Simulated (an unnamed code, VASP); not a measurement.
# BaO: VASP beside the unnamed code

The input INCAR:

```
ALGO = Normal
EDIFF = 1E-8
ENCUT = 520
GGA_COMPAT = F
ISIF = 2
ISMEAR = -1
LASPH = T
LCHARG = F
LEFG = T
LREAL = F
LWAVE = F
NBANDS = 15
NELM = 120
PREC = Accurate
SIGMA = 0.02
```

KPOINTS

```
k-points
0
Gamma
  8 8 8
```

File POSCAR:

```
BaO
1.0
    0.0000000000      2.7500000000      2.7775000000
    2.7500000000      0.0000000000      2.7775000000
    2.7500000000      2.7500000000      0.0000000000
Ba O
1 1
Direct
    0.0000000000      0.0000000000      0.0000000000
    0.5000000000      0.5000000000      0.5000000000
```

Input for the unnamed code:

```yaml
crystal:
  lattice:
    - [0.0, 2.75, 2.7775]
    - [2.75, 0.0, 2.7775]
    - [2.75, 2.75, 0.0]
  atoms:
    - { symbol: Ba, position: [0.0, 0.0, 0.0] }
    - { symbol: O, position: [0.5, 0.5, 0.5] }
kpoints:
  mp_grid: { grid: [8, 8, 8] }
scf:
  occupations: { method: fermi_dirac, width: 0.02 }
hamiltonian:
  xc: lda
  pseudopotentials: { kind: paw }
output:
  forces: true
  stress: true
  eigenvalues: true
  efg: { contact_densities: true }
  write_density: true
  write_potential: true
  elf: true
  volumetric_format: npy
```

Change from the starting cell: zz strain of +1 %, PAW files.

Alike in both runs: task electric field gradients; functional LDA; k mesh 8 × 8 × 8; occupations fermi-dirac, width 0.02 eV; no spin polarisation.

|  | VASP | unnamed code |
| --- | --- | --- |
| version | VASP 6.6.1 | unnamed code |
| potentials or method | VASP PAW LDA potentials, release 64 (Ba_sv, O) | PAW with the unnamed code's default frozen-core files, scalar-relativistic |
| plane-wave cutoff (eV) | 520 | 420 |
| valence electrons in the cell | 16 | 16 |

```csv
,VASP,unnamed code,unnamed code less VASP
gap on the k mesh at the Fermi level (eV),1.75,1.83,+0.081
pressure (GPa),-1.7,-3.6,-1.90
"traceless stress, the component that is largest in VASP (GPa)",-0.64,-0.48,+0.160
size of Vzz on the site where it differs most (V/Å²),16.5,15.1,-1.40
```

LDA's correlation is that of Perdew and Zunger in VASP and of Perdew and Wang (1992) in the unnamed code.

Spin-orbit coupling is off throughout.

Time and hardware:

|  | VASP | unnamed code |
| --- | --- | --- |
| wall time | not given | 4 s |
| run on | 1 core | 1 thread |
| processor | Intel Xeon Platinum 8559C (Emerald Rapids) | Intel Xeon Platinum 8488C (Sapphire Rapids) |
| launch command | `mpirun -np 1 vasp_std > vasp.out` | `dft run input.yaml --threads 1 --pin off --max-ram 3072MiB --backend cpu --events-out ev --progress --plain --runs-dir out` |

Each run was timed once on a shared host, so it is rough. A time includes anything else that the run computed. The unnamed code was a development build. These times show the scale of the cost.
